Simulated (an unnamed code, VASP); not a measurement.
# Mn2Te3S: VASP beside the unnamed code

File INCAR:

```
SYSTEM = Mn2Te3S
ALGO = Normal ; EDIFF = 1E-6
EDIFFG = -0.08 ; ENCUT = 600
GGA = PE ; IBRION = 2
ISIF = 3 ; ISMEAR = 0
ISPIN = 2 ; LASPH = .TRUE.
LCHARG = .FALSE. ; LMAXMIX = 4
LORBIT = 11 ; LREAL = .FALSE.
LWAVE = .FALSE. ; MAGMOM = 4 4 0 0 0 0
NELM = 150 ; NSW = 36
PREC = Accurate ; SIGMA = 0.15
```

File KPOINTS:

```
k-points
0
G
  3 3 3
  0 0 0
```

The input POSCAR:

```
Mn2Te3S
1.0
    2.7153934500     -6.0284350500      0.0000000000
    2.7153934500      6.0284350500      0.0000000000
    0.0000000000      0.0000000000      4.2443007800
Mn Te S
2 3 1
Direct
    0.6562623200      0.3437376800      0.5000000000
    0.3437376800      0.6562623200      0.5000000000
    0.1478336900      0.8521663100      0.5000000000
    0.8521663100      0.1478336900      0.5000000000
    0.5000000000      0.5000000000      0.0000000000
    0.0000000000      0.0000000000      0.0000000000
```

Input for the unnamed code:

```yaml
crystal:
  lattice:
    - [2.71539345, -6.02843505, 0.0]
    - [2.71539345, 6.02843505, 0.0]
    - [0.0, 0.0, 4.24430078]
  atoms:
    - { symbol: Mn, position: [0.65626232, 0.34373768, 0.5], spin: 4.0 }
    - { symbol: Mn, position: [0.34373768, 0.65626232, 0.5], spin: 4.0 }
    - { symbol: Te, position: [0.14783369, 0.85216631, 0.5] }
    - { symbol: Te, position: [0.85216631, 0.14783369, 0.5] }
    - { symbol: Te, position: [0.5, 0.5, 0.0] }
    - { symbol: S, position: [0.0, 0.0, 0.0] }
basis:
  ecutwfc: 420
kpoints:
  mp_grid: { grid: [3, 3, 3] }
hamiltonian:
  xc: pbe
scf:
  occupations: { method: gaussian, width: 0.15 }
  lower_state_search: "off"
output:
  forces: true
  stress: true
  eigenvalues: true
  populations: true
magnetization:
  spin_polarized: true
relax:
  adjacent_minimum: "off"
  f_tol: 0.08
  max_steps: 16
  cell: { stress_tol: 0.8 }
```

Change from the starting cell: species swapped into the Li2BiO3 type (Cmmm, No. 65).

Alike in both runs: task relaxation of cell and atoms; functional PBE; k mesh 3 × 3 × 3; occupations gaussian, width 0.15 eV; collinear spin.

|  | VASP | unnamed code |
| --- | --- | --- |
| version | VASP 6.6.1 | unnamed code |
| potentials or method | VASP PAW PBE potentials, release 64 (Mn_pv, Te, S) | scalar-relativistic, plane waves, PAW |
| plane-wave cutoff (eV) | 600 | 420 |
| valence electrons in the cell | 50 | 84 |

```csv
,VASP,unnamed code,unnamed code less VASP
"gap on the k mesh at the Fermi level, each at its own relaxed structure (eV)",none,none,-
net moment per atom (μB),1.35,1.34,-0.008
size of the moment on the site where the two differ most (μB),3.97,3.93,-0.040
relaxed volume (Å³/atom),27.92,27.47,-0.447
relaxed length of the cell vector where the two differ most in proportion (Å),4.703,4.661,-0.0420
```

Site moments also hang on the region over which each program counts them. A gap of «none» marks a metal or a gap that the smearing closes. VASP's potentials hold 50 valence electrons a cell and the unnamed code's 84, so a difference there can come from the potentials and not from the codes.

The k mesh is coarse, so the values compare programs but aren't converged. Spin-orbit coupling is off throughout. Noted on VASP's run: the volume moved by over 15 %.

How long it took:

|  | VASP | unnamed code |
| --- | --- | --- |
| wall time | not given | 38 s |
| run on | 1 core | 1 thread |
| processor | Intel Xeon 6975P-C (Granite Rapids) | Intel Xeon 6975P-C (Granite Rapids) |
| launch command | `mpirun -np 1 vasp_std > vasp.out` | `dft run input.yaml --threads 1 --pin off --max-ram 2560MiB --backend cpu --events-out ev --progress --plain --runs-dir out` |

Each run was timed once on a host shared with other jobs, which can slow it. The unnamed code's time covers its whole relaxation, of 6 steps. The unnamed code was a development build. These times show the scale of the cost.
